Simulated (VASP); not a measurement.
# BeS (F-43m) in VASP: further runs

BeS is run at these levels: LDA, r2SCAN, PBE; tasks: single point.

Program: VASP 6.6.1. These are calculated values, not measurements. Logs are shortened: lines on timing, memory, paths and dates and some standing lists are left out, and cuts for length are marked.

**1. The cell of the first run**

The structure is cubic, space group F-43m (No. 216). Conventional cell: a = 4.869 Å, b = 4.869 Å, c = 4.869 Å, α = 90.00°, β = 90.00°, γ = 90.00°. Within 2.8 Å of Be (site symmetry -43m) lie 4 S at 2.11 Å. S (site symmetry -43m) has 4 Be at 2.11 Å within 2.8 Å.

**2. Single point, LDA**

INCAR

```
SYSTEM = BeS
PREC = Accurate
ENCUT = 600
EDIFF = 1E-6
ISMEAR = 0
SIGMA = 0.01
LREAL = .False.
LASPH = .True.
NELM = 120
ALGO = Normal
ISIF = 2
LWAVE = .False.
LCHARG = .True.
LELF = .True.
LVHAR = .True.
NBANDS = 11
GGA_COMPAT = .False.
```

KPOINTS

```
regular mesh
0
Gamma
  6 6 6
  0 0 0
```

POSCAR

```
BeS
1.0
    0.0000000000      2.4343062304      2.4343062304
    2.4343062304      0.0000000000      2.4343062304
    2.4343062304      2.4343062304      0.0000000000
Be S
1 1
Direct
    0.0000000000      0.0000000000      0.0000000000
    0.2500000000      0.2500000000      0.2500000000
```

Potentials or basis: VASP PAW LDA potentials, release 64 (Be, S).

The run is started by

```
$ cat potpaw_LDA.64/Be/POTCAR potpaw_LDA.64/S/POTCAR > POTCAR
$ mpirun -np 1 vasp_std > vasp.out
```

OUTCAR:

```text
SYSTEM = BeS
   PREC = Accurate
   ENCUT = 600
   EDIFF = 1E-6
   ISMEAR = 0
   LREAL = .False.
   LASPH = .True.
   NELM = 120
   ISIF = 2

 ion  position               nearest neighbor table
   1  0.000  0.000  0.000-   2 2.11   2 2.11   2 2.11   2 2.11
   2  0.250  0.250  0.250-   1 2.11   1 2.11   1 2.11   1 2.11

  LATTYP: Found a face centered cubic cell.
 ALAT       =     4.8686124608

  Lattice vectors:

 A1 = (   0.0000000000,   2.4343062304,   2.4343062304)
 A2 = (   2.4343062304,   0.0000000000,   2.4343062304)
 A3 = (   2.4343062304,   2.4343062304,   0.0000000000)

Analysis of symmetry for initial positions (statically):
=====================================================================
 Subroutine PRICEL returns:
 Original cell was already a primitive cell.

 Routine SETGRP: Setting up the symmetry group for a
 face centered cubic supercell.

 Subroutine GETGRP returns: Found 24 space group operations
 (whereof 24 operations were pure point group operations)
 out of a pool of 48 trial point group operations.

The static configuration has the point symmetry T_d .

Analysis of symmetry for dynamics (positions and initial velocities):
=====================================================================
 Subroutine PRICEL returns:
 Original cell was already a primitive cell.

 Routine SETGRP: Setting up the symmetry group for a
 face centered cubic supercell.

 Subroutine GETGRP returns: Found 24 space group operations
 (whereof 24 operations were pure point group operations)
 out of a pool of 48 trial point group operations.

The dynamic configuration has the point symmetry T_d .

 Subroutine INISYM returns: Found 24 space group operations
 (whereof 24 operations are pure point group operations),
 and found     1 'primitive' translations

----------------------------------------------------------------------------------------

                                     Primitive cell

  volume of cell :      28.8507

  direct lattice vectors                    reciprocal lattice vectors
     0.000000000  2.434306230  2.434306230    -0.205397330  0.205397330  0.205397330
     2.434306230  0.000000000  2.434306230     0.205397330 -0.205397330  0.205397330
     2.434306230  2.434306230  0.000000000     0.205397330  0.205397330 -0.205397330

  length of vectors
     3.442628886  3.442628886  3.442628886     0.355758611  0.355758611  0.355758611

  position of ions in fractional coordinates (direct lattice)
     0.000000000  0.000000000  0.000000000
     0.250000000  0.250000000  0.250000000

  ion indices of the primitive-cell ions
   primitive index   ion index
                 1           1
                 2           2

----------------------------------------------------------------------------------------

 KPOINTS: regular mesh

Automatic generation of k-mesh.
 Grid dimensions read from file:
 generate k-points for:    6    6    6

 Generating k-lattice:

  Cartesian coordinates                     Fractional coordinates (reciprocal lattice)
    -0.034232888  0.034232888  0.034232888     0.166666667  0.000000000  0.000000000
     0.034232888 -0.034232888  0.034232888     0.000000000  0.166666667  0.000000000
     0.034232888  0.034232888 -0.034232888     0.000000000  0.000000000  0.166666667

  Length of vectors
     0.059293102  0.059293102  0.059293102

  Shift w.r.t. Gamma in fractional coordinates (k-lattice)
     0.000000000  0.000000000  0.000000000

 Subroutine IBZKPT returns following result:
 ===========================================

 Found     16 irreducible k-points:

 Following reciprocal coordinates:
            Coordinates               Weight
  0.000000  0.000000  0.000000      1.000000
  0.166667  0.000000  0.000000      8.000000
  0.333333  0.000000  0.000000      8.000000
  0.500000  0.000000  0.000000      4.000000
  0.166667  0.166667  0.000000      6.000000
  0.333333  0.166667  0.000000     24.000000
[... 8 lines left out ...]
 -0.333333  0.333333  0.166667     24.000000
 -0.333333  0.500000  0.166667     12.000000
   k-points           NKPTS =     16   k-points in BZ     NKDIM =     16   number of bands    NBANDS=     11
   number of dos      NEDOS =    301   number of ions     NIONS =      2
   total plane-waves  NPLWV =  21952
   dimension x,y,z NGX =    28 NGY =   28 NGZ =   28
   dimension x,y,z NGXF=    56 NGYF=   56 NGZF=   56
   ions per type =               1   1
   NGX,Y,Z   is equivalent  to a cutoff of  13.52, 13.52, 13.52 a.u.
   NGXF,Y,Z  is equivalent  to a cutoff of  27.04, 27.04, 27.04 a.u.
 SYSTEM =  BeS
   PREC   = accura    normal or accurate (medium, high low for compatibility)
   ISTART =      0    job   : 0-new  1-cont  2-samecut
   ICHARG =      2    charge: 1-file 2-atom 10-const
   ISPIN  =      1    spin polarized calculation?
   LNONCOLLINEAR =      F non collinear calculations
   LSORBIT =      F    spin-orbit coupling
   LASPH  =      T    aspherical Exc in radial PAW
   ENCUT  =  600.0 eV  44.10 Ry    6.64 a.u.   6.88  6.88  6.88*2*pi/ulx,y,z
   NELM   =    120;   NELMIN=  2; NELMDL= -5     # of ELM steps
   EDIFF  = 0.1E-05   stopping-criterion for ELM
   LREAL  =      F    real-space projection
   EDIFFG = 0.1E-04   stopping-criterion for IOM
   NSW    =      0    number of steps for IOM
   IBRION =     -1    ionic relax: 0-MD 1-quasi-New 2-CG
   NFREE  =      0    steps in history (QN), initial steepest desc. (CG)
   ISIF   =      2    stress and relaxation
   ISYM   =      2    0-nonsym 1-usesym 2-fastsym
   POTIM  = 0.5000    time-step for ionic-motion
   TEBEG  =    0.0;   TEEND  =   0.0 temperature during run
   PSTRESS=    0.0 pullay stress
   NELECT =       8.0000    total number of electrons
   NUPDOWN=      -1.0000    fix difference up-down
   EMIN   =  10.00;   EMAX   =-10.00  energy-range for DOS
   EFERMI =   0.00;   METHOD = LEGACY
   ISMEAR =     0;   SIGMA  =   0.01  broadening in eV -4-tet -1-fermi 0-gaus
   EFERMI_NEDOS =   21; number of points for ismear=-14 and -15
   IALGO  =     38    algorithm
   IMIX   =      4    mixing-type and parameters
     AMIX     =   0.40;   BMIX     =  1.00
     AMIX_MAG =   1.60;   BMIX_MAG =  1.00
  volume/ion in A,a.u.               =      14.43        97.35
  Fermi-wavevector in a.u.,A,eV,Ry     =   1.067545  2.017368 15.505918  1.139653
  Thomas-Fermi vector in A             =   2.203165
   LORBIT       =      0    0 simple, 1 ext, 2 COOP (PROOUT), +10 PAW based schemes
   GGA     = CA    functional components
   LHFCALC =     F    Hartree Fock is set to
   AEXX    =    0.0000 exact exchange contribution
   IVDW    =     0    specifies the selected vdW correction
   LEPSILON=     F    determine dielectric tensor
   LRPA    =     F    only Hartree local field effects (RPA)
 non-spin polarized calculation
 Gauss-broadening in eV      SIGMA  =   0.01
  energy-cutoff  :      600.00
  volume of cell :       28.85
 maximum number of plane-waves:       982
   NGX = 13   NGY = 13   NGZ = 13

 number of electron       7.9999999 magnetization

 Free energy of the ion-electron system (eV)
  ---------------------------------------------------
  ext. energy  EPLUGINS =         0.00000000
  ---------------------------------------------------
  free energy    TOTEN  =       -11.12310482 eV

  energy without entropy =      -11.12310482  energy(sigma->0) =      -11.12310482

 E-fermi :   4.0483     XC(G=0):  -9.9430

 val. band max:        3.9122889102   @ k =   0.0000   0.0000   0.0000
 cond. band min:       6.8394433855   @ k =   0.5000   0.5000   0.0000
 fundamental gap:      2.9271544753
 Fermi energy:         4.0483175977

 k-point     1 :       0.0000    0.0000    0.0000
  band No.  band energies     occupation
      1      -9.6670      2.00000
      2       3.9123      2.00000
      3       3.9123      2.00000
      4       3.9123      2.00000
      5       9.4585      0.00000
      6       9.4585      0.00000
      7       9.4585      0.00000
      8       9.4909      0.00000
      9      16.7002      0.00000
     10      16.7002      0.00000
     11      18.4222      0.00000

 k-point     2 :       0.1667    0.0000    0.0000
  band No.  band energies     occupation
      1      -9.3587      2.00000
      2       2.0180      2.00000
      3       3.5863      2.00000
      4       3.5863      2.00000
      5       9.3099      0.00000
      6      10.0194      0.00000
      7      10.0194      0.00000
      8      11.5449      0.00000
      9      15.7279      0.00000
     10      15.7279      0.00000
     11      18.0924      0.00000

 k-point     3 :       0.3333    0.0000    0.0000
  band No.  band energies     occupation
      1      -8.5890      2.00000
      2      -0.6393      2.00000
      3       3.0850      2.00000
      4       3.0850      2.00000
      5       9.2586      0.00000
      6      10.4442      0.00000
      7      10.4442      0.00000
      8      14.0046      0.00000
      9      16.4357      0.00000
     10      16.4357      0.00000
     11      17.8112      0.00000

 k-point     4 :       0.5000    0.0000    0.0000
  band No.  band energies     occupation
      1      -8.0670      2.00000
      2      -1.8593      2.00000
      3       2.8816      2.00000
      4       2.8816      2.00000
      5       9.2276      0.00000
      6      10.3496      0.00000
      7      10.3496      0.00000
      8      14.7724      0.00000
      9      18.7020      0.00000
     10      18.7432      0.00000
     11      18.7432      0.00000
[... 127 lines left out ...]
 k-point    14 :       0.5000    0.3333    0.1667
  band No.  band energies     occupation
      1      -8.0216      2.00000
      2      -0.4586      2.00000
      3       0.9307      2.00000
      4       2.0018      2.00000
      5       9.5051      0.00000
      6      10.7764      0.00000
      7      11.5959      0.00000
      8      14.0147      0.00000
      9      16.3338      0.00000
     10      18.2613      0.00000
     11      20.3460      0.00000

 k-point    15 :      -0.3333    0.3333    0.1667
  band No.  band energies     occupation
      1      -7.6419      2.00000
      2      -0.9342      2.00000
      3       0.4834      2.00000
      4       1.5240      2.00000
      5       9.9285      0.00000
      6      10.7764      0.00000
      7      13.2365      0.00000
      8      13.9715      0.00000
      9      14.9334      0.00000
     10      19.1838      0.00000
     11      19.9827      0.00000

 k-point    16 :      -0.3333    0.5000    0.1667
  band No.  band energies     occupation
      1      -7.4896      2.00000
      2      -0.6518      2.00000
      3       0.5023      2.00000
      4       0.7122      2.00000
      5       8.8841      0.00000
      6      10.4544      0.00000
      7      13.7109      0.00000
      8      14.2392      0.00000
      9      18.0309      0.00000
     10      18.2208      0.00000
     11      20.7363      0.00000

------------------------ aborting loop because EDIFF is reached ----------------------------------------

  FORCE on cell =-STRESS in cart. coord.  units (eV):
  Direction    XX          YY          ZZ          XY          YZ          ZX
  --------------------------------------------------------------------------------------
  -------------------------------------------------------------------------------------
  Total       -0.7401697     -0.7401697     -0.7401697      0.0000000      0.0000000     -0.0000000
  in kB      -41.1042070    -41.1042070    -41.1042070      0.0000000      0.0000000     -0.0000000
  external PRESSURE =     -41.1042070 kB  Pullay stress =       0.0000000 kB

 VOLUME and BASIS-vectors are now :
 -----------------------------------------------------------------------------
  energy-cutoff  :      600.00
  volume of cell :       28.85
      direct lattice vectors                 reciprocal lattice vectors
     0.000000000  2.434306230  2.434306230    -0.205397330  0.205397330  0.205397330
     2.434306230  0.000000000  2.434306230     0.205397330 -0.205397330  0.205397330
     2.434306230  2.434306230  0.000000000     0.205397330  0.205397330 -0.205397330

 POSITION                                       TOTAL-FORCE (eV/Angst)
 -----------------------------------------------------------------------------------
      0.00000      0.00000      0.00000         0.000000      0.000000      0.000000
      1.21715      1.21715      1.21715        -0.000000     -0.000000     -0.000000
 -----------------------------------------------------------------------------------
    total drift:                               -0.000000     -0.000000      0.000000

  FREE ENERGIE OF THE ION-ELECTRON SYSTEM (eV)
  ---------------------------------------------------
  free  energy   TOTEN  =       -11.1231048173 eV

  energy  without entropy=      -11.1231048173  energy(sigma->0) =      -11.12310482
```

Wall time 15 s (1 thread of AMD EPYC 7R13, shared host); peak memory 0.1 GiB.

What came out:

```
Free energy            : -11.1231 eV
Pressure               : -4.1 GPa
Band gap on the k mesh : 2.93 eV, indirect (least direct gap 5.55 eV)
```

Levels at points of the mesh, in eV from the valence-band top:
| k point | band 1 | band 2 | band 3 | band 4 | band 5 | band 6 | band 7 | band 8 |
| --- | --- | --- | --- | --- | --- | --- | --- | --- |
| (0.00, 0.00, 0.00) | -13.58 | 0.00 | 0.00 | 0.00 | 5.55 | 5.55 | 5.55 | 5.58 |
| (0.50, 0.00, 0.00) | -11.98 | -5.77 | -1.03 | -1.03 | 5.32 | 6.44 | 6.44 | 10.86 |
| (0.50, 0.50, 0.00) | -11.44 | -4.98 | -2.63 | -2.63 | 2.93 | 4.81 | 12.52 | 12.52 |

A k mesh can miss the band edges.

**3. Single point, r2SCAN**

POSCAR is that of step 2.

INCAR.step1

```
SYSTEM = BeS
ALGO = Normal
EDIFF = 1E-5
ENCUT = 660
GGA = PE
GGA_COMPAT = .False.
ISMEAR = 0
LASPH = .True.
LCHARG = .False.
LREAL = .False.
LWAVE = .True.
NBANDS = 11
NELM = 120
PREC = Accurate
SIGMA = 0.01
```

INCAR.step2

```
SYSTEM = BeS
ALGO = Normal
EDIFF = 1E-6
ENCUT = 660
GGA_COMPAT = .False.
ISIF = 2
ISMEAR = 0
ISTART = 1
LASPH = .True.
LCHARG = .True.
LELF = .True.
LMIXTAU = .True.
LREAL = .False.
LVHAR = .True.
LWAVE = .False.
METAGGA = R2SCAN
NBANDS = 11
NELM = 120
PREC = Accurate
SIGMA = 0.01
```

KPOINTS

```
k-points
0
Gamma
  4 4 4
  0 0 0
```

Potentials or basis: VASP PAW PBE potentials, release 64 (Be, S).

The run is started by

```
$ cat potpaw_PBE.64/Be/POTCAR potpaw_PBE.64/S/POTCAR > POTCAR
$ cp INCAR.step1 INCAR
$ mpirun -np 1 vasp_std > vasp.out
$ cp INCAR.step2 INCAR
$ mpirun -np 1 vasp_std > vasp.out
```

Wall time 41 s (1 thread of AMD EPYC 7R13, shared host); peak memory 0.13 GiB.

The run converged. Its results:

```
Free energy            : -14.7411 eV
Pressure               : 0.8 GPa
Band gap on the k mesh : 3.59 eV, indirect (least direct gap 6.25 eV)
```

Levels at points of the mesh, in eV from the valence-band top:
| k point | band 1 | band 2 | band 3 | band 4 | band 5 | band 6 | band 7 | band 8 |
| --- | --- | --- | --- | --- | --- | --- | --- | --- |
| (0.00, 0.00, 0.00) | -14.22 | 0.00 | 0.00 | 0.00 | 6.25 | 6.25 | 6.25 | 6.58 |
| (0.50, 0.00, 0.00) | -12.57 | -5.89 | -1.04 | -1.04 | 6.05 | 7.13 | 7.13 | 11.99 |
| (0.50, 0.50, 0.00) | -12.01 | -5.13 | -2.68 | -2.68 | 3.59 | 5.38 | 13.76 | 13.76 |

Caveat: the k points lie up to 0.56 Å⁻¹ apart; the PAW data sets were made with another functional, which shifts forces and pressure a little. A k mesh can miss the band edges.

[end of part 1 of 2]
